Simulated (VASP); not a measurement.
# SnO (Pmn2_1) in VASP: single point with LDA

Aim: the single point of SnO with LDA.

Program: VASP 6.6.1. These are calculated values, not measurements. Logs are shortened: lines on timing, memory, paths and dates and some standing lists are left out, and cuts for length are marked.

## 1. The cell of the first run

The structure is orthorhombic, space group Pmn2_1 (No. 31). The conventional cell has a = 3.355 Å, b = 5.674 Å, c = 4.222 Å, α = 90.00°, β = 90.00°, γ = 90.00°. Within 2.8 Å of Sn (site symmetry m) lie 3 O at 2.15 to 2.16 Å. O (site symmetry m) has 3 Sn at 2.15 to 2.16 Å within 2.8 Å.

## 2. Single point, LDA

Contents of INCAR:

```
SYSTEM = SnO
PREC = Accurate
ENCUT = 600
EDIFF = 1E-6
ISMEAR = 0
SIGMA = 0.1
LREAL = .False.
LASPH = .True.
NELM = 120
ALGO = Normal
ISIF = 2
LWAVE = .False.
LCHARG = .False.
NBANDS = 28
GGA_COMPAT = .False.
```

Contents of KPOINTS:

```
Automatic mesh
0
Gamma
  6 4 4
  0 0 0
```

Contents of POSCAR:

```
SnO
1.0
    3.3550050000      0.0000000000      0.0000000000
    0.0000000000      5.6741040000      0.0000000000
    0.0000000000      0.0000000000      4.2219700000
Sn O
2 2
Direct
    0.0000000000      0.2319090000      0.5131440000
    0.5000000000      0.7680910000      0.0131440000
    0.0000000000      0.8912500000      0.7368570000
    0.5000000000      0.1087500000      0.2368570000
```

Potentials or basis: VASP PAW LDA potentials, release 64 (Sn_d, O).

On the command line:

```
> cat potpaw_LDA.64/Sn_d/POTCAR potpaw_LDA.64/O/POTCAR > POTCAR
> mpirun -np 1 vasp_std > vasp.out
```

OUTCAR:

```text
SYSTEM = SnO
   PREC = Accurate
   ENCUT = 600
   EDIFF = 1E-6
   ISMEAR = 0
   LREAL = .False.
   LASPH = .True.
   NELM = 120
   ISIF = 2

 ion  position               nearest neighbor table
   1  0.000  0.232  0.513-   3 2.15   4 2.16   4 2.16
   2  0.500  0.768  0.013-   4 2.15   3 2.16   3 2.16
   3  0.000  0.891  0.737-   1 2.15   2 2.16   2 2.16
   4  0.500  0.109  0.237-   2 2.15   1 2.16   1 2.16

  LATTYP: Found a simple orthorhombic cell.
 ALAT       =     3.3550050000
 B/A-ratio  =     1.2584094510
 C/A-ratio  =     1.6912356315

  Lattice vectors:

 A1 = (  -3.3550050000,   0.0000000000,   0.0000000000)
 A2 = (   0.0000000000,   0.0000000000,   4.2219700000)
 A3 = (   0.0000000000,   5.6741040000,   0.0000000000)

Analysis of symmetry for initial positions (statically):
=====================================================================
 Subroutine PRICEL returns:
 Original cell was already a primitive cell.

 Routine SETGRP: Setting up the symmetry group for a
 simple orthorhombic supercell.

 Subroutine GETGRP returns: Found  4 space group operations
 (whereof  2 operations were pure point group operations)
 out of a pool of  8 trial point group operations.

The static configuration has the point symmetry C_1h.
 The point group associated with its full space group is C_2v.

Analysis of symmetry for dynamics (positions and initial velocities):
=====================================================================
 Subroutine PRICEL returns:
 Original cell was already a primitive cell.

 Routine SETGRP: Setting up the symmetry group for a
 simple orthorhombic supercell.

 Subroutine GETGRP returns: Found  4 space group operations
 (whereof  2 operations were pure point group operations)
 out of a pool of  8 trial point group operations.

The dynamic configuration has the point symmetry C_1h.
 The point group associated with its full space group is C_2v.

 Subroutine INISYM returns: Found  4 space group operations
 (whereof  2 operations are pure point group operations),
 and found     1 'primitive' translations

----------------------------------------------------------------------------------------

                                     Primitive cell

  volume of cell :      80.3722

  direct lattice vectors                    reciprocal lattice vectors
     3.355005000  0.000000000  0.000000000     0.298062149  0.000000000  0.000000000
     0.000000000  5.674104000  0.000000000     0.000000000  0.176239279  0.000000000
     0.000000000  0.000000000  4.221970000     0.000000000  0.000000000  0.236856254

  length of vectors
     3.355005000  5.674104000  4.221970000     0.298062149  0.176239279  0.236856254

  position of ions in fractional coordinates (direct lattice)
     0.000000000  0.231909000  0.513144000
     0.500000000  0.768091000  0.013144000
     0.000000000  0.891250000  0.736857000
     0.500000000  0.108750000  0.236857000

  ion indices of the primitive-cell ions
   primitive index   ion index
                 1           1
                 2           2
                 3           3
                 4           4

----------------------------------------------------------------------------------------

 KPOINTS: Automatic mesh

Automatic generation of k-mesh.
 Grid dimensions read from file:
 generate k-points for:    6    4    4

 Generating k-lattice:

  Cartesian coordinates                     Fractional coordinates (reciprocal lattice)
     0.049677025  0.000000000  0.000000000     0.166666667  0.000000000  0.000000000
     0.000000000  0.044059820  0.000000000     0.000000000  0.250000000  0.000000000
     0.000000000  0.000000000  0.059214064     0.000000000  0.000000000  0.250000000

  Length of vectors
     0.049677025  0.044059820  0.059214064

  Shift w.r.t. Gamma in fractional coordinates (k-lattice)
     0.000000000  0.000000000  0.000000000

 Subroutine IBZKPT returns following result:
 ===========================================

 Found     36 irreducible k-points:

 Following reciprocal coordinates:
            Coordinates               Weight
  0.000000  0.000000  0.000000      1.000000
  0.166667  0.000000  0.000000      2.000000
  0.333333  0.000000  0.000000      2.000000
  0.500000  0.000000  0.000000      1.000000
  0.000000  0.250000  0.000000      2.000000
  0.166667  0.250000  0.000000      4.000000
[... 16 lines left out ...]
  0.333333  0.500000  0.250000      4.000000
  0.500000  0.500000  0.250000      2.000000
 [... further k-points ...]
   k-points           NKPTS =     36   k-points in BZ     NKDIM =     36   number of bands    NBANDS=     28
   number of dos      NEDOS =    301   number of ions     NIONS =      4
   total plane-waves  NPLWV =  48384
   dimension x,y,z NGX =    28 NGY =   48 NGZ =   36
   dimension x,y,z NGXF=    56 NGYF=   96 NGZF=   72
   ions per type =               2   2
   NGX,Y,Z   is equivalent  to a cutoff of  13.87, 14.06, 14.18 a.u.
   NGXF,Y,Z  is equivalent  to a cutoff of  27.75, 28.13, 28.35 a.u.
 SYSTEM =  SnO
   PREC   = accura    normal or accurate (medium, high low for compatibility)
   ISTART =      0    job   : 0-new  1-cont  2-samecut
   ICHARG =      2    charge: 1-file 2-atom 10-const
   ISPIN  =      1    spin polarized calculation?
   LNONCOLLINEAR =      F non collinear calculations
   LSORBIT =      F    spin-orbit coupling
   LASPH  =      T    aspherical Exc in radial PAW
   ENCUT  =  600.0 eV  44.10 Ry    6.64 a.u.   6.70 11.33  8.43*2*pi/ulx,y,z
   NELM   =    120;   NELMIN=  2; NELMDL= -5     # of ELM steps
   EDIFF  = 0.1E-05   stopping-criterion for ELM
   LREAL  =      F    real-space projection
   EDIFFG = 0.1E-04   stopping-criterion for IOM
   NSW    =      0    number of steps for IOM
   IBRION =     -1    ionic relax: 0-MD 1-quasi-New 2-CG
   NFREE  =      0    steps in history (QN), initial steepest desc. (CG)
   ISIF   =      2    stress and relaxation
   ISYM   =      2    0-nonsym 1-usesym 2-fastsym
   POTIM  = 0.5000    time-step for ionic-motion
   TEBEG  =    0.0;   TEEND  =   0.0 temperature during run
   PSTRESS=    0.0 pullay stress
   NELECT =      40.0000    total number of electrons
   NUPDOWN=      -1.0000    fix difference up-down
   EMIN   =  10.00;   EMAX   =-10.00  energy-range for DOS
   EFERMI =   0.00;   METHOD = LEGACY
   ISMEAR =     0;   SIGMA  =   0.10  broadening in eV -4-tet -1-fermi 0-gaus
   EFERMI_NEDOS =   21; number of points for ismear=-14 and -15
   IALGO  =     38    algorithm
   IMIX   =      4    mixing-type and parameters
     AMIX     =   0.40;   BMIX     =  1.00
     AMIX_MAG =   1.60;   BMIX_MAG =  1.00
  volume/ion in A,a.u.               =      20.09       135.59
  Fermi-wavevector in a.u.,A,eV,Ry     =   1.297357  2.451650 22.900458  1.683136
  Thomas-Fermi vector in A             =   2.428755
   LORBIT       =      0    0 simple, 1 ext, 2 COOP (PROOUT), +10 PAW based schemes
   GGA     = CA    functional components
   LHFCALC =     F    Hartree Fock is set to
   AEXX    =    0.0000 exact exchange contribution
   IVDW    =     0    specifies the selected vdW correction
   LEPSILON=     F    determine dielectric tensor
   LRPA    =     F    only Hartree local field effects (RPA)
 non-spin polarized calculation
 Gauss-broadening in eV      SIGMA  =   0.10
  energy-cutoff  :      600.00
  volume of cell :       80.37
 maximum number of plane-waves:      2719
 NGX is ok and might be reduce to    28

 number of electron      40.0000004 magnetization

 Free energy of the ion-electron system (eV)
  ---------------------------------------------------
  ext. energy  EPLUGINS =         0.00000000
  ---------------------------------------------------
  free energy    TOTEN  =       -25.18730267 eV

  energy without entropy =      -25.18730267  energy(sigma->0) =      -25.18730267

 E-fermi :   5.0395     XC(G=0):  -9.9653

 val. band max:        4.5235848353   @ k =   0.0000   0.0000   0.0000
 cond. band min:       6.1222487683   @ k =   0.3333   0.5000   0.0000
 fundamental gap:      1.5986639330
 Fermi energy:         5.0394930234

 k-point     1 :       0.0000    0.0000    0.0000
  band No.  band energies     occupation
      1     -16.5531      2.00000
      2     -16.2467      2.00000
      3     -16.1606      2.00000
      4     -16.1364      2.00000
      5     -16.1096      2.00000
      6     -16.0764      2.00000
[... 20 lines left out ...]
     27      13.1709      0.00000
     28      13.7412      0.00000

 k-point     2 :       0.1667    0.0000    0.0000
  band No.  band energies     occupation
      1     -16.5414      2.00000
      2     -16.2450      2.00000
      3     -16.1778      2.00000
      4     -16.1438      2.00000
      5     -16.1220      2.00000
      6     -16.0773      2.00000
[... 20 lines left out ...]
     27      13.0977      0.00000
     28      13.9096      0.00000

 k-point     3 :       0.3333    0.0000    0.0000
  band No.  band energies     occupation
      1     -16.5343      2.00000
      2     -16.3975      2.00000
      3     -16.1320      2.00000
      4     -16.1197      2.00000
      5     -16.1028      2.00000
      6     -16.0842      2.00000
[... 20 lines left out ...]
     27      12.6261      0.00000
     28      14.1510      0.00000

 k-point     4 :       0.5000    0.0000    0.0000
  band No.  band energies     occupation
      1     -16.5067      2.00000
      2     -16.5067      2.00000
      3     -16.1210      2.00000
      4     -16.1210      2.00000
      5     -16.0869      2.00000
      6     -16.0869      2.00000
[... 20 lines left out ...]
     27      13.7675      0.00000
     28      13.7675      0.00000

 k-point     5 :       0.0000    0.2500    0.0000
  band No.  band energies     occupation
      1     -16.5490      2.00000
      2     -16.2489      2.00000
      3     -16.1572      2.00000
      4     -16.1348      2.00000
      5     -16.1110      2.00000
      6     -16.0803      2.00000
[... 20 lines left out ...]
     27      13.4401      0.00000
     28      13.9632      0.00000

 k-point     6 :       0.1667    0.2500    0.0000
  band No.  band energies     occupation
      1     -16.5393      2.00000
      2     -16.2448      2.00000
      3     -16.1803      2.00000
      4     -16.1422      2.00000
      5     -16.1200      2.00000
      6     -16.0795      2.00000
[... 463 lines left out ...]
      5     -16.1205      2.00000
      6     -16.1092      2.00000
[... 20 lines left out ...]
     27      14.1003      0.00000
     28      14.4353      0.00000

 k-point    22 :       0.1667    0.5000    0.2500
  band No.  band energies     occupation
      1     -16.5094      2.00000
      2     -16.3108      2.00000
      3     -16.1677      2.00000
      4     -16.1400      2.00000
      5     -16.1197      2.00000
      6     -16.0969      2.00000
[... 20 lines left out ...]
     27      14.7270      0.00000
     28      14.8938      0.00000

 k-point    23 :       0.3333    0.5000    0.2500
  band No.  band energies     occupation
      1     -16.5257      2.00000
      2     -16.4294      2.00000
      3     -16.1350      2.00000
      4     -16.1344      2.00000
      5     -16.0913      2.00000
      6     -16.0842      2.00000
[... 20 lines left out ...]
     27      14.2066      0.00000
     28      14.3211      0.00000

 k-point    24 :       0.5000    0.5000    0.2500
  band No.  band energies     occupation
      1     -16.5192      2.00000
      2     -16.5192      2.00000
      3     -16.1311      2.00000
      4     -16.1311      2.00000
      5     -16.0757      2.00000
      6     -16.0757      2.00000
[... 20 lines left out ...]
     27      14.0228      0.00000
     28      14.0228      0.00000

 [... further k-points ...]
[... 5 lines left out ...]
  --------------------------------------------------------------------------------------
  -------------------------------------------------------------------------------------
  Total       -3.1082950     -2.4698412     -2.3484562      0.0000000      0.0000000      0.0000000
  in kB      -61.9622543    -49.2350074    -46.8152608      0.0000000      0.0000000      0.0000000
  external PRESSURE =     -52.6708408 kB  Pullay stress =       0.0000000 kB

 VOLUME and BASIS-vectors are now :
 -----------------------------------------------------------------------------
  energy-cutoff  :      600.00
  volume of cell :       80.37
      direct lattice vectors                 reciprocal lattice vectors
     3.355005000  0.000000000  0.000000000     0.298062149  0.000000000  0.000000000
     0.000000000  5.674104000  0.000000000     0.000000000  0.176239279  0.000000000
     0.000000000  0.000000000  4.221970000     0.000000000  0.000000000  0.236856254

 POSITION                                       TOTAL-FORCE (eV/Angst)
 -----------------------------------------------------------------------------------
      0.00000      1.31588      2.16648         0.000000     -0.620279     -0.191522
      1.67750      4.35823      0.05549         0.000000      0.620279     -0.191522
      0.00000      5.05705      3.11099         0.000000      0.176357      0.191522
      1.67750      0.61706      1.00000         0.000000     -0.176357      0.191522
 -----------------------------------------------------------------------------------
    total drift:                                0.000000      0.000000     -0.000066

  FREE ENERGIE OF THE ION-ELECTRON SYSTEM (eV)
  ---------------------------------------------------
  free  energy   TOTEN  =       -25.1873026692 eV

  energy  without entropy=      -25.1873026692  energy(sigma->0) =      -25.18730267
```

Wall time 2.1 min (1 thread of Intel Xeon 8481C, shared host); peak memory 0.23 GiB.

What came out:

- Free energy: -25.1873 eV
- Pressure: -5.3 GPa
- Largest force: 0.649 eV/Å
- Band gap on the k mesh: 1.60 eV (least direct gap 2.35 eV)

Forces in eV/Å, atoms in the order of the input:
```
Sn   0.000 -0.620 -0.192
Sn   0.000  0.620 -0.192
O    0.000  0.176  0.192
O    0.000 -0.176  0.192
```

Levels at points of the mesh, in eV from the valence-band top:
| k point | band 16 | band 17 | band 18 | band 19 | band 20 | band 21 | band 22 | band 23 | band 24 | band 25 |
| --- | --- | --- | --- | --- | --- | --- | --- | --- | --- | --- |
| (0.00, 0.00, 0.00) | -3.82 | -3.49 | -2.62 | -2.02 | 0.00 | 2.59 | 3.12 | 5.81 | 5.81 | 7.93 |
| (0.50, 0.00, 0.00) | -4.47 | -2.56 | -2.56 | -1.25 | -1.25 | 2.54 | 2.54 | 5.46 | 5.46 | 6.48 |
| (0.00, 0.50, 0.00) | -4.06 | -3.78 | -2.65 | -1.58 | -1.35 | 3.25 | 3.86 | 4.80 | 4.92 | 6.81 |
| (0.50, 0.50, 0.00) | -4.32 | -2.63 | -2.63 | -0.90 | -0.90 | 1.85 | 1.85 | 6.19 | 6.19 | 7.06 |
| (0.00, 0.00, 0.50) | -3.41 | -3.19 | -3.19 | -1.65 | -1.65 | 2.60 | 2.60 | 5.16 | 5.16 | 7.86 |
| (0.50, 0.00, 0.50) | -4.07 | -3.14 | -3.14 | -1.07 | -1.07 | 2.08 | 2.08 | 4.53 | 4.53 | 6.78 |
| (0.00, 0.50, 0.50) | -3.18 | -2.90 | -2.90 | -1.50 | -1.50 | 1.88 | 1.88 | 5.87 | 5.87 | 7.75 |
| (0.50, 0.50, 0.50) | -4.21 | -3.42 | -3.42 | -0.43 | -0.43 | 2.40 | 2.40 | 4.09 | 4.09 | 6.03 |

Caveat: the cell stands under tension; spin-orbit coupling is left out, which moves the levels of the heavy elements. A k mesh can miss the band edges.
